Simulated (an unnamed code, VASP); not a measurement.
# Two plane-wave programs on In2AsN

```xyz
4
Lattice="3.9291 0.0000 0.0000 0.0000 3.9291 0.0000 0.0000 0.0000 5.5226" Properties=species:S:1:pos:R:3 pbc="T T T"
N     0.0000    0.0000    0.0000
In    0.0000    1.9646    4.4196
In    1.9646    0.0000    1.1030
As    1.9646    1.9646    2.7613
```

Alike in both runs: task single point; functional PBE; k mesh 6 × 6 × 6; occupations fermi-dirac, width 0.02 eV; non-collinear spin, spin-orbit coupling.

|  | VASP | unnamed code |
| --- | --- | --- |
| version | VASP 6.6.1 | unnamed code |
| potentials or method | VASP PAW PBE potentials, release 64 (N, In_d, As) | plane waves, PAW |
| plane-wave cutoff (eV) | 520 | 420 |
| valence electrons in the cell | 36 | 46 |

|  | VASP | unnamed code | unnamed code less VASP |
| --- | --- | --- | --- |
| pressure (GPa) | 2.8 | 2.7 | -0.14 |
| rms of the force components (eV/Å) | 0.014 | 0.017 | +0.0031 |

With one functional, cell and mesh, what is left measures potentials, basis and numerics. VASP's potentials hold 36 valence electrons a cell and the unnamed code's 46, so a difference there can come from the potentials and not from the codes.
